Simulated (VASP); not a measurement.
# YAl15N15 (a cell with a defect) in VASP: notebook

YAl15N15 (a cell with a defect) is run at these levels: PBE; tasks: single point.

Everything below comes from runs of VASP 6.6.1. Logs are shortened: lines on timing, memory, paths and dates and some standing lists are left out, and cuts for length are marked.

### Step 1. The cell of the first run

The cell holds a defect, 31 atoms: a = 6.260 Å, b = 6.260 Å, c = 10.035 Å, α = 90.00°, β = 90.00°, γ = 120.00°.

### Step 2. Single point, PBE

The input, INCAR:

```
PREC = Accurate
ENCUT = 520
EDIFF = 1E-6
ISMEAR = -1
SIGMA = 0.01
LREAL = Auto
LASPH = T
NELM = 120
ALGO = Normal
ISIF = 2
LWAVE = F
LCHARG = F
GGA = PE
NBANDS = 86
NELECT = 128.0
GGA_COMPAT = F
```

The input, KPOINTS:

```
regular mesh
0
Gamma
  1 1 1
```

The input, POSCAR:

```
YAl15N15
1.0
    6.2595139100      0.0000000600      0.0000000000
   -3.1297570100      5.4208980300      0.0000000000
    0.0000000000      0.0000000000     10.0348065900
Al Y N
15 1 15
Direct
    0.3270830409      0.1739732006      0.2388996717
    0.3356334315      0.1561945964      0.7558969804
    0.1680117119      0.3362627336      0.9990732666
    0.3508206406      0.7016064419      0.2211929029
    0.1699010783      0.8677265213      0.5124425622
    0.3434792212      0.6651410817      0.7626195813
    0.1630164631      0.8344279795      0.9961304097
    0.8103767115      0.1567876663      0.2254888502
    0.6287352135      0.3216271460      0.5103057995
    0.8365618664      0.1563043513      0.7584740106
    0.6650889092      0.3322910614      0.9957896956
    0.8342679063      0.6643948899      0.2427891338
    0.6930146470      0.8140599462      0.5150756971
    0.8382546793      0.6504737647      0.7565324685
    0.6776074335      0.8288183866      0.9950263526
    0.1244126123      0.3969408723      0.4541769649
    0.1588171367      0.3530890970      0.2163081052
    0.3297272953      0.1687985967      0.9454162285
    0.2997848958      0.1902306548      0.4746587747
    0.4270660113      0.8036625943      0.4259676519
    0.1642375062      0.8469596670      0.1870881101
    0.3380169519      0.6681981398      0.9532215608
    0.1690667083      0.8179272079      0.6986299075
    0.7156128323      0.0850508448      0.4267663718
    0.6547941016      0.3324937954      0.1875380440
    0.8387028127      0.1663084132      0.9484124995
    0.6705486908      0.3211478892      0.6968963415
    0.8499714360      0.6431371573      0.4449742962
    0.6774466962      0.8320805768      0.1816544229
    0.8363047901      0.6587889922      0.9412526206
    0.6756224055      0.8201974903      0.6990723675
```

Potentials or basis: VASP PAW PBE potentials, release 64 (Al, Y_sv, N).

The run is started by

```sh
cat potpaw_PBE.64/Al/POTCAR potpaw_PBE.64/Y_sv/POTCAR potpaw_PBE.64/N/POTCAR > POTCAR
mpirun -np 1 vasp_gam > vasp.out
```

OUTCAR:

```text
PREC = Accurate
   ENCUT = 520
   EDIFF = 1E-6
   ISMEAR = -1
   LREAL = Auto
   LASPH = T
   NELM = 120
   ISIF = 2
   GGA = PE
   NELECT = 128.0

 ion  position               nearest neighbor table
   1  0.327  0.174  0.239-  21 1.85  25 1.85  17 1.90  19 2.38   3 2.97   4 3.04  11 3.05   7 3.05
                             8 3.08  12 3.12  12 3.14  16 3.16   9 3.18   8 3.18   5 3.21   4 3.24
   2  0.336  0.156  0.756-  18 1.90  27 1.91  23 1.92   5 2.90   9 2.93   7 2.98  11 3.00   3 3.08
                             6 3.10  14 3.12  10 3.12  10 3.14  14 3.14   6 3.16
   3  0.168  0.336  0.999-  26 1.86  22 1.86  18 1.86  17 2.18   6 2.97   1 2.97   4 2.98   8 2.99
                            10 3.01   2 3.08  11 3.12  15 3.12   7 3.13   7 3.13  11 3.14  15 3.14
   4  0.351  0.702  0.221-  29 1.83  21 1.84  17 1.89  20 2.13   7 2.86   8 2.86  15 2.89  16 2.90
                             3 2.98   1 3.04  12 3.13  12 3.16   1 3.24
   5  0.170  0.868  0.512-  19 1.80  23 1.89  28 1.91  20 2.04  13 2.83   9 2.86  16 2.88   2 2.90
                            14 3.06   1 3.21   6 3.24  12 3.27  16 3.51
   6  0.343  0.665  0.763-  23 1.89  31 1.91  22 1.91  15 2.95   3 2.97   7 3.01  10 3.08   2 3.10
                            14 3.12  13 3.13  14 3.14   2 3.16  10 3.18   5 3.24  16 3.46
   7  0.163  0.834  0.996-  30 1.86  18 1.88  22 1.90  21 1.92   4 2.86   2 2.98  14 2.98   6 3.01
                            15 3.02  12 3.05   1 3.05   3 3.13  11 3.13  11 3.13   3 3.13  15 3.24
   8  0.810  0.157  0.225-  29 1.82  25 1.84  17 1.90  24 2.09   4 2.86  11 2.89  16 2.90  15 2.92
                             3 2.99   1 3.08  12 3.11  12 3.16   1 3.18
   9  0.629  0.322  0.510-  19 1.83  27 1.89  28 1.90  24 2.00   5 2.86  13 2.90   2 2.93  16 2.95
                            14 3.06   1 3.18  10 3.21  12 3.27  16 3.46
  10  0.837  0.156  0.758-  27 1.90  26 1.91  31 1.92  15 2.96   3 3.01  11 3.04  13 3.07   6 3.08
                            14 3.09   2 3.12   2 3.14  14 3.17   6 3.18   9 3.21  16 3.48
  11  0.665  0.332  0.996-  30 1.85  18 1.89  26 1.90  25 1.93   8 2.89  14 2.96   2 3.00  10 3.04
                             1 3.05  12 3.06  15 3.07   3 3.12   7 3.13   7 3.13   3 3.14  15 3.19
  12  0.834  0.664  0.243-  29 1.86  21 1.88  25 1.88  28 2.04  15 3.04   7 3.05  11 3.06   8 3.11
                             1 3.12   4 3.13   1 3.14  13 3.15   4 3.16   8 3.16   5 3.27   9 3.27
  13  0.693  0.814  0.515-  31 1.85  24 1.86  20 1.86  28 1.91   5 2.83   9 2.90  14 2.95  10 3.07
                             6 3.13  12 3.15  16 3.25  16 3.34
  14  0.838  0.650  0.757-  30 1.85  27 1.88  23 1.89  31 1.89  13 2.95  11 2.96   7 2.98  15 3.02
                             5 3.06   9 3.06  10 3.09   6 3.12   2 3.12   2 3.14   6 3.14  10 3.17
  15  0.678  0.829  0.995-  30 1.86  29 1.87  22 1.89  26 1.89   4 2.89   8 2.92   6 2.95  10 2.96
                            14 3.02   7 3.02  12 3.04  11 3.07   3 3.12   3 3.14  11 3.19   7 3.24
  16  0.124  0.397  0.454-  19 2.08  20 2.31  24 2.33  17 2.42  28 2.83   5 2.88   4 2.90   8 2.90
                             9 2.95   1 3.16  13 3.25  13 3.34   6 3.46   9 3.46  10 3.48   5 3.51
  17  0.159  0.353  0.216-   4 1.89   8 1.90   1 1.90   3 2.18  16 2.42
  18  0.330  0.169  0.945-   3 1.86   7 1.88  11 1.89   2 1.90
  19  0.300  0.190  0.475-   5 1.80   9 1.83  16 2.08   1 2.38
  20  0.427  0.804  0.426-  13 1.86   5 2.04   4 2.13  16 2.31
  21  0.164  0.847  0.187-   4 1.84   1 1.85  12 1.88   7 1.92
  22  0.338  0.668  0.953-   3 1.86  15 1.89   7 1.90   6 1.91
  23  0.169  0.818  0.699-  14 1.89   6 1.89   5 1.89   2 1.92
  24  0.716  0.085  0.427-  13 1.86   9 2.00   8 2.09  16 2.33
  25  0.655  0.332  0.188-   8 1.84   1 1.85  12 1.88  11 1.93
  26  0.839  0.166  0.948-   3 1.86  15 1.89  11 1.90  10 1.91
  27  0.671  0.321  0.697-  14 1.88   9 1.89  10 1.90   2 1.91
  28  0.850  0.643  0.445-   9 1.90   5 1.91  13 1.91  12 2.04  16 2.83
  29  0.677  0.832  0.182-   8 1.82   4 1.83  12 1.86  15 1.87
  30  0.836  0.659  0.941-  11 1.85  14 1.85   7 1.86  15 1.86
  31  0.676  0.820  0.699-  13 1.85  14 1.89   6 1.91  10 1.92

  LATTYP: Found a hexagonal cell.
 ALAT       =     6.2595139100
 C/A-ratio  =     1.6031287308

  Lattice vectors:

 A1 = (   6.2595139100,   0.0000000600,   0.0000000000)
 A2 = (  -3.1297570100,   5.4208980300,   0.0000000000)
 A3 = (   0.0000000000,   0.0000000000,  10.0348065900)

Analysis of symmetry for initial positions (statically):
=====================================================================
 Subroutine PRICEL returns:
 Original cell was already a primitive cell.

 Routine SETGRP: Setting up the symmetry group for a
 hexagonal supercell.

 Subroutine GETGRP returns: Found  1 space group operations
 (whereof  1 operations were pure point group operations)
 out of a pool of 24 trial point group operations.

The static configuration has the point symmetry C_1 .

Analysis of symmetry for dynamics (positions and initial velocities):
=====================================================================
 Subroutine PRICEL returns:
 Original cell was already a primitive cell.

 Routine SETGRP: Setting up the symmetry group for a
 hexagonal supercell.

 Subroutine GETGRP returns: Found  1 space group operations
 (whereof  1 operations were pure point group operations)
 out of a pool of 24 trial point group operations.

The dynamic configuration has the point symmetry C_1 .

 Subroutine INISYM returns: Found  1 space group operations
 (whereof  1 operations are pure point group operations),
 and found     1 'primitive' translations

----------------------------------------------------------------------------------------

                                     Primitive cell

  volume of cell :     340.5029

  direct lattice vectors                    reciprocal lattice vectors
     6.259513910  0.000000060  0.000000000     0.159756813  0.092235641  0.000000000
    -3.129757010  5.420898030  0.000000000    -0.000000002  0.184471279  0.000000000
     0.000000000  0.000000000 10.034806590     0.000000000  0.000000000  0.099653141

  length of vectors
     6.259513910  6.259513910 10.034806590     0.184471279  0.184471279  0.099653141

  position of ions in fractional coordinates (direct lattice)
     0.327083041  0.173973201  0.238899672
     0.335633431  0.156194596  0.755896980
     0.168011712  0.336262734  0.999073267
     0.350820641  0.701606442  0.221192903
     0.169901078  0.867726521  0.512442562
     0.343479221  0.665141082  0.762619581
[... 23 lines left out ...]
     0.836304790  0.658788992  0.941252621
     0.675622406  0.820197490  0.699072368

  ion indices of the primitive-cell ions
   primitive index   ion index
                 1           1
                 2           2
                 3           3
                 4           4
                 5           5
                 6           6
[... 23 lines left out ...]
                30          30
                31          31

----------------------------------------------------------------------------------------

 KPOINTS: regular mesh

Automatic generation of k-mesh.
 Grid dimensions read from file:
 generate k-points for:    1    1    1

 Generating k-lattice:

  Cartesian coordinates                     Fractional coordinates (reciprocal lattice)
     0.159756813  0.092235641  0.000000000     1.000000000  0.000000000  0.000000000
    -0.000000002  0.184471279  0.000000000     0.000000000  1.000000000  0.000000000
     0.000000000  0.000000000  0.099653141     0.000000000  0.000000000  1.000000000

  Length of vectors
     0.184471279  0.184471279  0.099653141

  Shift w.r.t. Gamma in fractional coordinates (k-lattice)
     0.000000000  0.000000000  0.000000000

 Subroutine IBZKPT returns following result:
 ===========================================

 Found      1 irreducible k-points:

 Following reciprocal coordinates:
            Coordinates               Weight
  0.000000  0.000000  0.000000      1.000000
   k-points           NKPTS =      1   k-points in BZ     NKDIM =      1   number of bands    NBANDS=     86
   number of dos      NEDOS =    301   number of ions     NIONS =     31
   total plane-waves  NPLWV = 184320
   dimension x,y,z NGX =    48 NGY =   48 NGZ =   80
   dimension x,y,z NGXF=    96 NGYF=   96 NGZF=  160
   ions per type =              15   1  15
   NGX,Y,Z   is equivalent  to a cutoff of  12.75, 12.75, 13.25 a.u.
   NGXF,Y,Z  is equivalent  to a cutoff of  25.50, 25.50, 26.51 a.u.
 SYSTEM =  unknown system
   PREC   = accura    normal or accurate (medium, high low for compatibility)
   ISTART =      0    job   : 0-new  1-cont  2-samecut
   ICHARG =      2    charge: 1-file 2-atom 10-const
   ISPIN  =      1    spin polarized calculation?
   LNONCOLLINEAR =      F non collinear calculations
   LSORBIT =      F    spin-orbit coupling
   LASPH  =      T    aspherical Exc in radial PAW
   ENCUT  =  520.0 eV  38.22 Ry    6.18 a.u.  11.64 11.64 18.66*2*pi/ulx,y,z
   NELM   =    120;   NELMIN=  2; NELMDL= -5     # of ELM steps
   EDIFF  = 0.1E-05   stopping-criterion for ELM
   LREAL  =      T    real-space projection
   EDIFFG = 0.1E-04   stopping-criterion for IOM
   NSW    =      0    number of steps for IOM
   IBRION =     -1    ionic relax: 0-MD 1-quasi-New 2-CG
   NFREE  =      0    steps in history (QN), initial steepest desc. (CG)
   ISIF   =      2    stress and relaxation
   ISYM   =      2    0-nonsym 1-usesym 2-fastsym
   POTIM  = 0.5000    time-step for ionic-motion
   TEBEG  =    0.0;   TEEND  =   0.0 temperature during run
   PSTRESS=    0.0 pullay stress
   NELECT =     128.0000    total number of electrons
   NUPDOWN=      -1.0000    fix difference up-down
   EMIN   =  10.00;   EMAX   =-10.00  energy-range for DOS
   EFERMI =   0.00;   METHOD = LEGACY
   ISMEAR =    -1;   SIGMA  =   0.01  broadening in eV -4-tet -1-fermi 0-gaus
   EFERMI_NEDOS =   21; number of points for ismear=-14 and -15
   IALGO  =     38    algorithm
   IMIX   =      4    mixing-type and parameters
     AMIX     =   0.40;   BMIX     =  1.00
     AMIX_MAG =   1.60;   BMIX_MAG =  1.00
  volume/ion in A,a.u.               =      10.98        74.12
  Fermi-wavevector in a.u.,A,eV,Ry     =   1.181511  2.232733 18.993310  1.395969
  Thomas-Fermi vector in A             =   2.317783
   LORBIT       =      0    0 simple, 1 ext, 2 COOP (PROOUT), +10 PAW based schemes
   GGA     = PE    functional components
   LHFCALC =     F    Hartree Fock is set to
   AEXX    =    0.0000 exact exchange contribution
   IVDW    =     0    specifies the selected vdW correction
   LEPSILON=     F    determine dielectric tensor
   LRPA    =     F    only Hartree local field effects (RPA)
 non-spin polarized calculation
  energy-cutoff  :      520.00
  volume of cell :      340.50
 maximum number of plane-waves:      4582
 NGX is ok and might be reduce to    48
   NGX = 23   NGY = 23   NGZ = 37

 number of electron     128.0000000 magnetization

 Free energy of the ion-electron system (eV)
  ---------------------------------------------------
  ext. energy  EPLUGINS =         0.00000000
  ---------------------------------------------------
  free energy    TOTEN  =      -241.43406212 eV

  energy without entropy =     -241.43406212  energy(sigma->0) =     -241.43406212

 E-fermi :   6.4400     XC(G=0): -10.7067

 val. band max:        6.0886211743   @ k =   0.0000   0.0000   0.0000
 cond. band min:       8.3016921091   @ k =   0.0000   0.0000   0.0000
 fundamental gap:      2.2130709349
 Fermi energy:         6.4400410511

 k-point     1 :       0.0000    0.0000    0.0000
  band No.  band energies     occupation
      1     -35.0187      2.00000
      2     -15.4182      2.00000
      3     -15.2841      2.00000
      4     -15.1511      2.00000
      5     -10.2004      2.00000
      6      -8.6970      2.00000
[... 68 lines left out ...]
     75      11.4966      0.00000
     76      11.7585      0.00000
 [bands above 76 left out]

------------------------ aborting loop because EDIFF is reached ----------------------------------------

  FORCE on cell =-STRESS in cart. coord.  units (eV):
  Direction    XX          YY          ZZ          XY          YZ          ZX
  --------------------------------------------------------------------------------------
  -------------------------------------------------------------------------------------
  Total      -13.2687615    -17.3000696    -31.4508333     -4.7762875     -3.1492338      4.7817488
  in kB      -62.4338497    -81.4024688   -147.9864265    -22.4739900    -14.8181720     22.4996873
  external PRESSURE =     -97.2742484 kB  Pullay stress =       0.0000000 kB

 VOLUME and BASIS-vectors are now :
 -----------------------------------------------------------------------------
  energy-cutoff  :      520.00
  volume of cell :      340.50
      direct lattice vectors                 reciprocal lattice vectors
     6.259513910  0.000000060  0.000000000     0.159756813  0.092235641  0.000000000
    -3.129757010  5.420898030  0.000000000    -0.000000002  0.184471279  0.000000000
     0.000000000  0.000000000 10.034806590     0.000000000  0.000000000  0.099653141

 POSITION                                       TOTAL-FORCE (eV/Angst)
 -----------------------------------------------------------------------------------
      1.50289      0.94309      2.39731        -0.058585      0.010662      0.542671
      1.61205      0.84672      7.58528        -0.169656      0.168140      0.051135
     -0.00075      1.82285     10.02551        -0.009661     -0.030383      0.014503
      0.00011      3.80334      2.21963         0.083615     -0.069143     -0.112276
     -1.65227      4.70386      5.14226         0.151477      0.123899     -0.128507
      0.06828      3.60566      7.65274        -0.092750     -0.054996     -0.056838
[... 23 lines left out ...]
      3.17301      3.57123      9.44529         0.063890      0.000086      0.029707
      1.66205      4.44621      7.01506         0.039668      0.029730      0.094749
 -----------------------------------------------------------------------------------
    total drift:                               -0.000818      0.006108     -0.001412

  FREE ENERGIE OF THE ION-ELECTRON SYSTEM (eV)
  ---------------------------------------------------
  free  energy   TOTEN  =      -241.4340621232 eV

  energy  without entropy=     -241.4340621232  energy(sigma->0) =     -241.43406212
```

Wall time 77 s (1 thread of Intel Xeon 8481C, shared host); peak memory 0.43 GiB.

Results:

```yaml
Free_energy: -241.4341 eV
Largest_force: 1.238 eV/Å
```

Forces in eV/Å, atoms in the order of the input:
```
Al  -0.059  0.011  0.543
Al  -0.170  0.168  0.051
Al  -0.010 -0.030  0.015
Al   0.084 -0.069 -0.112
Al   0.151  0.124 -0.129
Al  -0.093 -0.055 -0.057
Al   0.014  0.079  0.095
Al  -0.025 -0.090 -0.127
Al  -0.257 -0.102 -0.051
Al  -0.078  0.097  0.106
Al  -0.082 -0.013  0.102
Al   0.069 -0.009 -0.002
Al   0.307 -0.228  0.207
Al   0.056  0.039  0.020
Al   0.003 -0.035 -0.040
Y   -0.519  0.087  0.117
N   -0.117 -0.009  0.123
N   -0.044  0.027 -0.004
N    0.461  0.138 -1.141
N    0.389  0.139  0.002
N    0.077  0.047  0.123
N   -0.042 -0.004  0.016
N   -0.071  0.231 -0.125
N   -0.325 -0.485 -0.018
N   -0.074 -0.042  0.117
N   -0.083  0.002  0.135
N   -0.091  0.051 -0.049
N    0.359 -0.030  0.028
N    0.062 -0.068 -0.069
N    0.064  0.000  0.030
N    0.040  0.030  0.095
```

Levels at points of the mesh, in eV from the Fermi level:
| k point | band 60 | band 61 | band 62 | band 63 | band 64 | band 65 | band 66 | band 67 | band 68 | band 69 |
| --- | --- | --- | --- | --- | --- | --- | --- | --- | --- | --- |
| (0.00, 0.00, 0.00) | -1.01 | -0.69 | -0.65 | -0.60 | -0.35 | 1.86 | 3.28 | 3.49 | 3.56 | 4.02 |

Caveat: the k points lie up to 1.16 Å⁻¹ apart, too coarse for converged energies, forces and pressures; the cell carries a net charge on a neutralising background, which shifts energy and pressure; the cell is charged against a uniform background, so pressure and absolute levels hang on convention.

[end of part 1 of 2]
